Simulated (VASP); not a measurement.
Here is a VASP 6.6.1 calculation.

INCAR

```
  PREC = Accurate
  ENCUT = 600
  EDIFF = 1E-7
  ISMEAR = 0
  SIGMA = 0.01
  LREAL = False
  LASPH = True
  NELM = 120
  ALGO = Normal
  ISIF = 3
  LWAVE = False
  LCHARG = False
  GGA = PE
  IBRION = 2
  NSW = 80
  EDIFFG = -0.001
  GGA_COMPAT = False
  NELMIN = 4
```

KPOINTS

```
Automatic mesh
0
Gamma
  6 6 6
```

Contents of POSCAR:

```
Na3SF
1.0
    4.4528260371      0.0000000000      0.0000000000
    0.0000000000      4.4528260371      0.0000000000
    0.0000000000      0.0000000000      4.4528260371
Na S F
3 1 1
Direct
    0.5000000000      0.0000000000      0.0000000000
    0.0000000000      0.5000000000      0.0000000000
    0.0000000000      0.0000000000      0.5000000000
    0.5000000000      0.5000000000      0.5000000000
    0.0000000000      0.0000000000      0.0000000000
```

Potentials or basis: VASP PAW PBE potentials, release 64 (Na_pv, S, F).

Command:

```console
$ cat potpaw_PBE.64/Na_pv/POTCAR potpaw_PBE.64/S/POTCAR potpaw_PBE.64/F/POTCAR > POTCAR
$ mpirun -np 1 vasp_std > vasp.out
```

Estimate the band gap on the k mesh.

2.36 eV (least direct gap 2.49 eV).

What does it give for the relaxed cell?

a = 4.452 Å, b = 4.452 Å, c = 4.452 Å, α = 90.00°, β = 90.00°, γ = 90.00°.

What does it give for the space group after relaxing (to 0.1 Å)?

Pm-3m (No. 221).

Final structure:
```xyz
5
Lattice="4.4518 0.0000 0.0000 0.0000 4.4518 0.0000 0.0000 0.0000 4.4518" Properties=species:S:1:pos:R:3 pbc="T T T"
Na    2.2259    0.0000    0.0000
Na    0.0000    2.2259    0.0000
Na    0.0000    0.0000    2.2259
S     2.2259    2.2259    2.2259
F     0.0000    0.0000    0.0000
```

A k mesh can miss the band edges.

Cost: the PBE cell relaxation behind this (5 atoms in its input) took 74 s of wall time on one MPI rank of Intel Xeon 8481C. The host was shared with other jobs, which can slow a run.
